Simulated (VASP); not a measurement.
# Ti (I4/mmm) in VASP: further runs

Runs on Ti. Level: r2SCAN. Tasks: single point.

Everything below comes from runs of VASP 6.6.1. Logs are shortened: lines on timing, memory, paths and dates and some standing lists are left out, and cuts for length are marked.

## 1. The cell of the first run

The structure is tetragonal, space group I4/mmm (No. 139). The conventional cell has a = 2.761 Å, b = 2.761 Å, c = 4.316 Å, α = 90.00°, β = 90.00°, γ = 90.00°. Within 3.6 Å of Ti (site symmetry 4/mmm) lie 12 Ti at 2.76 to 2.91 Å.

## 2. Single point, r2SCAN (strain -0.050 along x and y, +0.050 along z)

Contents of POSCAR:

```
Ti
1.0
    0.0000000000      1.9523940359      2.1579091975
    1.9523940359      0.0000000000      2.1579091975
    1.9523940359      1.9523940359      0.0000000000
Ti
1
Direct
    0.0000000000      0.0000000000      0.0000000000
```

Contents of INCAR.step1:

```
SYSTEM = Ti
  ALGO = Normal
  EDIFF = 1E-4
  ENCUT = 520
  GGA = PE
  ISMEAR = 0
  LASPH = .TRUE.
  LCHARG = .FALSE.
  LREAL = .FALSE.
  LWAVE = .TRUE.
  NBANDS = 12
  NELM = 60
  PREC = Accurate
  SIGMA = 0.15
```

Contents of INCAR.step2:

```
SYSTEM = Ti
  ALGO = Normal
  EDIFF = 1E-6
  ENCUT = 520
  ISIF = 2
  ISMEAR = 0
  ISTART = 1
  LASPH = .TRUE.
  LCHARG = .TRUE.
  LELF = .TRUE.
  LMIXTAU = .TRUE.
  LREAL = .FALSE.
  LVHAR = .TRUE.
  LWAVE = .FALSE.
  METAGGA = R2SCAN
  NBANDS = 12
  NELM = 60
  PREC = Accurate
  SIGMA = 0.15
```

Contents of KPOINTS:

```
k-points
0
G
  26 26 26
  0 0 0
```

Potentials or basis: VASP PAW PBE potentials, release 64 (Ti_sv).

Started as:

```bash
$ cat potpaw_PBE.64/Ti_sv/POTCAR > POTCAR
$ cp INCAR.step1 INCAR
$ mpirun -np 1 vasp_std > vasp.out
$ cp INCAR.step2 INCAR
$ mpirun -np 1 vasp_std > vasp.out
```

OUTCAR:

```text
SYSTEM = Ti
   EDIFF = 1E-6
   ENCUT = 520
   ISIF = 2
   ISMEAR = 0
   ISTART = 1
   LASPH = .TRUE.
   LREAL = .FALSE.
   METAGGA = R2SCAN
   NELM = 60
   PREC = Accurate

 ion  position               nearest neighbor table
   1  0.000  0.000  0.000-

  LATTYP: Found a body centered tetragonal cell.
 ALAT       =     2.7611021247
 C/A-ratio  =     1.5630781478

  Lattice vectors:

 A1 = (  -1.9523940359,   0.0000000000,   2.1579091975)
 A2 = (   1.9523940359,   0.0000000000,   2.1579091975)
 A3 = (   0.0000000000,   1.9523940359,  -2.1579091975)

Analysis of symmetry for initial positions (statically):
=====================================================================
 Subroutine PRICEL returns:
 Original cell was already a primitive cell.

 Routine SETGRP: Setting up the symmetry group for a
 body centered tetragonal supercell.

 Subroutine GETGRP returns: Found 16 space group operations
 (whereof 16 operations were pure point group operations)
 out of a pool of 16 trial point group operations.

The static configuration has the point symmetry D_4h.

Analysis of symmetry for dynamics (positions and initial velocities):
=====================================================================
 Subroutine PRICEL returns:
 Original cell was already a primitive cell.

 Routine SETGRP: Setting up the symmetry group for a
 body centered tetragonal supercell.

 Subroutine GETGRP returns: Found 16 space group operations
 (whereof 16 operations were pure point group operations)
 out of a pool of 16 trial point group operations.

The dynamic configuration has the point symmetry D_4h.

 Subroutine INISYM returns: Found 16 space group operations
 (whereof 16 operations are pure point group operations),
 and found     1 'primitive' translations

----------------------------------------------------------------------------------------

                                     Primitive cell

  volume of cell :      16.4512

  direct lattice vectors                    reciprocal lattice vectors
     0.000000000  1.952394036  2.157909197    -0.256095845  0.256095845  0.231705764
     1.952394036  0.000000000  2.157909197     0.256095845 -0.256095845  0.231705764
     1.952394036  1.952394036  0.000000000     0.256095845  0.256095845 -0.231705764

  length of vectors
     2.910054050  2.910054050  2.761102125     0.429950840  0.429950840  0.429950840

  position of ions in fractional coordinates (direct lattice)
     0.000000000  0.000000000  0.000000000

  ion indices of the primitive-cell ions
   primitive index   ion index
                 1           1

----------------------------------------------------------------------------------------

 KPOINTS: k-points

Automatic generation of k-mesh.
 Grid dimensions read from file:
 generate k-points for:   26   26   26

 Generating k-lattice:

  Cartesian coordinates                     Fractional coordinates (reciprocal lattice)
    -0.009849840  0.009849840  0.008911760     0.038461538 -0.000000000  0.000000000
     0.009849840 -0.009849840  0.008911760    -0.000000000  0.038461538  0.000000000
     0.009849840  0.009849840 -0.008911760     0.000000000  0.000000000  0.038461538

  Length of vectors
     0.016536571  0.016536571  0.016536571

  Shift w.r.t. Gamma in fractional coordinates (k-lattice)
     0.000000000  0.000000000  0.000000000

 Subroutine IBZKPT returns following result:
 ===========================================

 Found   1330 irreducible k-points:

 Following reciprocal coordinates:
            Coordinates               Weight
  0.000000  0.000000  0.000000      1.000000
  0.038462 -0.000000  0.000000      8.000000
  0.076923 -0.000000  0.000000      8.000000
  0.115385 -0.000000  0.000000      8.000000
  0.153846  0.000000  0.000000      8.000000
  0.192308  0.000000  0.000000      8.000000
[... 16 lines left out ...]
  0.346154  0.038462  0.000000      8.000000
  0.384615  0.038462  0.000000      8.000000
 [... further k-points ...]
   k-points           NKPTS =   1330   k-points in BZ     NKDIM =   1330   number of bands    NBANDS=     12
   number of dos      NEDOS =    301   number of ions     NIONS =      1
   total plane-waves  NPLWV =  13824
   dimension x,y,z NGX =    24 NGY =   24 NGZ =   24
   dimension x,y,z NGXF=    48 NGYF=   48 NGZF=   48
   ions per type =               1
   NGX,Y,Z   is equivalent  to a cutoff of  13.71, 13.71, 14.45 a.u.
   NGXF,Y,Z  is equivalent  to a cutoff of  27.42, 27.42, 28.90 a.u.
 SYSTEM =  Ti
   PREC   = accura    normal or accurate (medium, high low for compatibility)
   ISTART =      1    job   : 0-new  1-cont  2-samecut
   ICHARG =      0    charge: 1-file 2-atom 10-const
   ISPIN  =      1    spin polarized calculation?
   LNONCOLLINEAR =      F non collinear calculations
   LSORBIT =      F    spin-orbit coupling
   LASPH  =      T    aspherical Exc in radial PAW
   ENCUT  =  520.0 eV  38.22 Ry    6.18 a.u.   5.41  5.41  5.13*2*pi/ulx,y,z
   NELM   =     60;   NELMIN=  2; NELMDL=  0     # of ELM steps
   EDIFF  = 0.1E-05   stopping-criterion for ELM
   LREAL  =      F    real-space projection
   EDIFFG = 0.1E-04   stopping-criterion for IOM
   NSW    =      0    number of steps for IOM
   IBRION =     -1    ionic relax: 0-MD 1-quasi-New 2-CG
   NFREE  =      0    steps in history (QN), initial steepest desc. (CG)
   ISIF   =      2    stress and relaxation
   ISYM   =      2    0-nonsym 1-usesym 2-fastsym
   POTIM  = 0.5000    time-step for ionic-motion
   TEBEG  =    0.0;   TEEND  =   0.0 temperature during run
   PSTRESS=    0.0 pullay stress
   NELECT =      12.0000    total number of electrons
   NUPDOWN=      -1.0000    fix difference up-down
   EMIN   =  10.00;   EMAX   =-10.00  energy-range for DOS
   EFERMI =   0.00;   METHOD = LEGACY
   ISMEAR =     0;   SIGMA  =   0.15  broadening in eV -4-tet -1-fermi 0-gaus
   EFERMI_NEDOS =   21; number of points for ismear=-14 and -15
   IALGO  =     38    algorithm
   IMIX   =      4    mixing-type and parameters
     AMIX     =   0.40;   BMIX     =  1.00
     AMIX_MAG =   1.60;   BMIX_MAG =  1.00
  volume/ion in A,a.u.               =      16.45       111.02
  Fermi-wavevector in a.u.,A,eV,Ry     =   1.473678  2.784847 29.548130  2.171726
  Thomas-Fermi vector in A             =   2.588542
   LORBIT       =      0    0 simple, 1 ext, 2 COOP (PROOUT), +10 PAW based schemes
   METAGGA = R2SCAN    functional components
   LHFCALC =     F    Hartree Fock is set to
   AEXX    =    0.0000 exact exchange contribution
   IVDW    =     0    specifies the selected vdW correction
   LEPSILON=     F    determine dielectric tensor
   LRPA    =     F    only Hartree local field effects (RPA)
 non-spin polarized calculation
 Gauss-broadening in eV      SIGMA  =   0.15
  energy-cutoff  :      520.00
  volume of cell :       16.45
 maximum number of plane-waves:       460
 NGX is ok and might be reduce to    24

 number of electron      12.0000001 magnetization

 Free energy of the ion-electron system (eV)
  ---------------------------------------------------
  ext. energy  EPLUGINS =         0.00000000
  ---------------------------------------------------
  free energy    TOTEN  =       -12.85717954 eV

  energy without entropy =      -12.83820189  energy(sigma->0) =      -12.84769072

 E-fermi :   8.8000     XC(G=0): -12.6896

 val. band max:        8.7984633348   @ k =  -0.2692   0.0385   0.2692
 cond. band min:       8.8000763437   @ k =  -0.1538   0.0385   0.1923
 fundamental gap:      0.0016130089
 Fermi energy:         8.8000063909

 k-point     1 :       0.0000    0.0000    0.0000
  band No.  band energies     occupation
      1     -50.1254      2.00000
      2     -24.8643      2.00000
      3     -24.8542      2.00000
      4     -24.8541      2.00000
      5       2.2484      2.00000
      6       9.3176      0.00000
      7      10.2089      0.00000
      8      10.2089      0.00000
      9      11.2015      0.00000
     10      12.2446      0.00000
     11      25.0851      0.00000
     12      28.3191      0.00000

 k-point     2 :       0.0385   -0.0000    0.0000
  band No.  band energies     occupation
      1     -50.1230      2.00000
      2     -24.8716      2.00000
      3     -24.8618      2.00000
      4     -24.8549      2.00000
      5       2.3012      2.00000
      6       9.3263      0.00000
      7      10.1817      0.00000
      8      10.2283      0.00000
      9      11.1952      0.00000
     10      12.2250      0.00000
     11      25.1323      0.00000
     12      28.2557      0.00000

 k-point     3 :       0.0769   -0.0000    0.0000
  band No.  band energies     occupation
      1     -50.1162      2.00000
      2     -24.9073      2.00000
      3     -24.8703      2.00000
      4     -24.8571      2.00000
      5       2.4577      2.00000
      6       9.3438      0.00000
      7      10.1078      0.00000
      8      10.2843      0.00000
      9      11.1836      0.00000
     10      12.1699      0.00000
     11      25.2527      0.00000
     12      27.9432      0.00000

 k-point     4 :       0.1154   -0.0000    0.0000
  band No.  band energies     occupation
      1     -50.1051      2.00000
      2     -24.9670      2.00000
      3     -24.8809      2.00000
      4     -24.8606      2.00000
      5       2.7126      2.00000
      6       9.3429      0.00000
      7      10.0106      0.00000
      8      10.3693      0.00000
      9      11.1869      0.00000
     10      12.0902      0.00000
     11      25.3670      0.00000
     12      27.2376      0.00000

 k-point     5 :       0.1538    0.0000    0.0000
  band No.  band energies     occupation
      1     -50.0906      2.00000
      2     -25.0454      2.00000
      3     -24.8946      2.00000
      4     -24.8651      2.00000
      5       3.0564      2.00000
      6       9.2859      0.00000
      7       9.9224      0.00000
      8      10.4686      0.00000
      9      11.2333      0.00000
     10      12.0052      0.00000
     11      25.2413      0.00000
     12      26.4742      0.00000
[... 228 lines left out ...]
      1     -50.0426      2.00000
      2     -25.2885      2.00000
      3     -24.9418      2.00000
      4     -24.8905      2.00000
      5       4.2710      2.00000
      6       8.8732      0.48995
      7       9.7171      0.00000
      8      10.6438      0.00000
      9      11.5804      0.00000
     10      12.1314      0.00000
     11      22.8633      0.00000
     12      25.7259      0.00000

 k-point    22 :       0.3077    0.0385    0.0000
  band No.  band energies     occupation
      1     -50.0233      2.00000
      2     -25.3875      2.00000
      3     -24.9605      2.00000
      4     -24.8962      2.00000
      5       4.7630      2.00000
      6       8.8001      0.99915
      7       9.5994      0.00000
      8      10.6065      0.00000
      9      11.8712      0.00000
     10      12.2338      0.00000
     11      21.7849      0.00000
     12      25.3533      0.00000

 k-point    23 :       0.3462    0.0385    0.0000
  band No.  band energies     occupation
      1     -50.0049      2.00000
      2     -25.4801      2.00000
      3     -24.9780      2.00000
      4     -24.9010      2.00000
      5       5.2134      2.00000
      6       8.7944      1.04248
      7       9.5051      0.00000
      8      10.5336      0.00000
      9      12.1833      0.00000
     10      12.3719      0.00000
     11      20.7472      0.00000
     12      24.9400      0.00000

 k-point    24 :       0.3846    0.0385    0.0000
  band No.  band energies     occupation
      1     -49.9888      2.00000
      2     -25.5610      2.00000
      3     -24.9933      2.00000
      4     -24.9046      2.00000
      5       5.5764      2.00000
      6       8.8762      0.47272
      7       9.4413      0.00000
      8      10.4482      0.00000
      9      12.4907      0.00000
     10      12.5150      0.00000
     11      19.7948      0.00000
     12      24.5491      0.00000

 [... further k-points ...]

------------------------ aborting loop because EDIFF is reached ----------------------------------------

  FORCE on cell =-STRESS in cart. coord.  units (eV):
  Direction    XX          YY          ZZ          XY          YZ          ZX
  --------------------------------------------------------------------------------------
  -------------------------------------------------------------------------------------
  Total        0.7830073      0.7830073      0.4991544      0.0000000      0.0000000     -0.0000000
  in kB       76.2567448     76.2567448     48.6124379      0.0000000      0.0000000     -0.0000000
  external PRESSURE =      67.0419758 kB  Pullay stress =       0.0000000 kB

 VOLUME and BASIS-vectors are now :
 -----------------------------------------------------------------------------
  energy-cutoff  :      520.00
  volume of cell :       16.45
      direct lattice vectors                 reciprocal lattice vectors
     0.000000000  1.952394036  2.157909197    -0.256095845  0.256095845  0.231705764
     1.952394036  0.000000000  2.157909197     0.256095845 -0.256095845  0.231705764
     1.952394036  1.952394036  0.000000000     0.256095845  0.256095845 -0.231705764

 POSITION                                       TOTAL-FORCE (eV/Angst)
 -----------------------------------------------------------------------------------
      0.00000      0.00000      0.00000        -0.000000      0.000000     -0.000000
 -----------------------------------------------------------------------------------
    total drift:                               -0.000000      0.000000      0.000000

  FREE ENERGIE OF THE ION-ELECTRON SYSTEM (eV)
  ---------------------------------------------------
  free  energy   TOTEN  =       -12.8571795445 eV

  energy  without entropy=      -12.8382018924  energy(sigma->0) =      -12.84769072
```

Wall time 7.7 min (1 thread of Intel Xeon Platinum 8559C (Emerald Rapids), shared host); peak memory 0.35 GiB.

What came out:

```
Free energy            : -12.8572 eV
Pressure               : 6.7 GPa
Band gap on the k mesh : zero (bands 6 and 7 overlap by 1.58 eV)
```

Stress tensor (GPa, compression positive):
```
7.63 0.00 0.00
0.00 7.63 0.00
0.00 0.00 4.86
```

Caveat: the cell differs from its parent crystal (strain -0.050 along x and y, +0.050 along z); the cell stands under pressure; the PAW data sets were made with another functional, which shifts forces and pressure a little.

## 3. Single point, r2SCAN (strain +0.000 along x and y, -0.050 along z)

Contents of POSCAR:

```
Ti
1.0
    0.0000000000      2.0551516167      1.9523940359
    2.0551516167      0.0000000000      1.9523940359
    2.0551516167      2.0551516167      0.0000000000
Ti
1
Direct
    0.0000000000      0.0000000000      0.0000000000
```

Contents of INCAR.step1:

```
SYSTEM = Ti
PREC = Accurate
ENCUT = 520
ISMEAR = 0
SIGMA = 0.15
LREAL = .False.
LASPH = .True.
NELM = 80
NBANDS = 12
GGA = PE
ALGO = Normal
EDIFF = 1E-4
LWAVE = .True.
LCHARG = .False.
```

Contents of INCAR.step2:

```
SYSTEM = Ti
PREC = Accurate
ENCUT = 520
EDIFF = 1E-6
ISMEAR = 0
SIGMA = 0.15
LREAL = .False.
LASPH = .True.
NELM = 80
ALGO = Normal
ISIF = 2
LWAVE = .False.
LCHARG = .True.
METAGGA = R2SCAN
LMIXTAU = .True.
LELF = .True.
LVHAR = .True.
NBANDS = 12
ISTART = 1
```

Contents of KPOINTS:

```
regular mesh
0
Gamma
  26 26 26
  0 0 0
```

Potentials or basis: VASP PAW PBE potentials, release 64 (Ti_sv).

Started as:

```bash
$ cat potpaw_PBE.64/Ti_sv/POTCAR > POTCAR
$ cp INCAR.step1 INCAR
$ mpirun -np 1 vasp_std > vasp.out
$ cp INCAR.step2 INCAR
$ mpirun -np 1 vasp_std > vasp.out
```

It took 7.5 min on 1 thread of Intel Xeon Platinum 8559C (Emerald Rapids), shared host; peak memory 0.35 GiB.

It converged, with:

* Free energy: -12.8661 eV
* Pressure: 6.7 GPa
* Band gap on the k mesh: zero (bands 6 and 7 overlap by 1.64 eV)

Stress tensor (GPa, compression positive):
```
6.09 0.00 0.00
0.00 6.09 0.00
0.00 0.00 7.78
```

Levels at points of the mesh, in eV from the Fermi level:
| k point | band 2 | band 3 | band 4 | band 5 | band 6 | band 7 | band 8 | band 9 | band 10 | band 11 |
| --- | --- | --- | --- | --- | --- | --- | --- | --- | --- | --- |
| (0.00, 0.00, 0.00) | -33.68 | -33.68 | -33.68 | -6.58 | 0.92 | 0.92 | 1.32 | 2.71 | 3.18 | 16.11 |
| (0.50, 0.00, 0.00) | -34.51 | -33.81 | -33.76 | -2.82 | 0.60 | 0.71 | 1.21 | 3.96 | 4.19 | 9.18 |
| (0.50, 0.50, 0.00) | -34.45 | -34.01 | -34.01 | -2.84 | -2.04 | 3.82 | 4.13 | 4.34 | 4.34 | 12.28 |
| (0.50, 0.00, 0.50) | -34.45 | -33.98 | -33.91 | -2.84 | -1.84 | 2.72 | 4.11 | 4.17 | 4.48 | 11.35 |

Caveat: the cell differs from its parent crystal (strain +0.000 along x and y, -0.050 along z); the cell stands under pressure; the PAW data sets were made with another functional, which shifts forces and pressure a little.
